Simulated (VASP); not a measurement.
Crystal: CaF.

```
Ca F
1.0
     2.90099    0.00000    0.00000
     0.00000    2.90099    0.00000
     0.00000    0.00000    4.41922
Ca F
1 1
Direct
  0.00000 0.00000 0.50000
  0.00000 0.00000 0.00000
```

The cell was generated, and may not be a known phase.

| Item | Value |
| --- | --- |
| Program | VASP 6.6.1 |
| Task | relaxation of cell and atoms |
| Functional | PBE |
| Potentials or basis | VASP PAW PBE potentials, release 64 (Ca_sv, F_h) |
| Cutoff | 1350 eV |
| k mesh | 6 × 6 × 4 |
| Occupations | gaussian, width 0.1 eV |
| Spin | no spin polarisation |

At the start: pressure 6.9 GPa; volume 18.60 Å³/atom.

Task: How do energy, volume and symmetry change on relaxing?

Result: Over 11 steps the energy falls by 589.7 meV/atom and the volume is 31.42 Å³/atom (+69.0 %); space group P4/mmm (No. 123, to 0.1 Å) before and after.

The path:
```tsv
step	energy change (eV)	largest force (eV/Å)	pressure (GPa)	volume (Å³)
1	0.0000	0.0000	6.86	37.19
2	-0.5336	0.0000	12.39	41.28
3	-0.5122	0.0000	15.92	42.68
4	-0.7679	0.0000	11.89	47.25
5	-1.1045	0.0000	2.65	62.60
6	-1.1713	0.0000	1.04	62.02
7	-1.1782	0.0000	0.32	61.69
8	-1.1783	0.0000	0.38	61.72
9	-1.1783	0.0000	0.43	61.74
10	-1.1789	0.0000	0.32	62.01
11	-1.1794	0.0000	-0.01	62.84
```

Final structure:
```
Ca F
1.0
     3.83447    0.00000    0.00000
     0.00000    3.83447    0.00000
     0.00000    0.00000    4.27390
Ca F
1 1
Direct
  0.00000 0.00000 0.50000
  0.00000 0.00000 0.00000
```

Caveat: the k points lie up to 0.37 Å⁻¹ apart in the final cell, too coarse for converged energies and pressures of a metal; the volume moved by over 15 % at a fixed basis, so the end points are rough; an odd number of electrons without spin polarisation forces a metal; a magnetic or distorted state may lie lower.

The PBE cell relaxation behind this (2 atoms in its input) took 8.1 min of wall time on one MPI rank of Intel Xeon Platinum 8375C (Ice Lake). The command was `mpirun -np 1 vasp_std > vasp.out`. The host was shared with other jobs, which can slow a run.
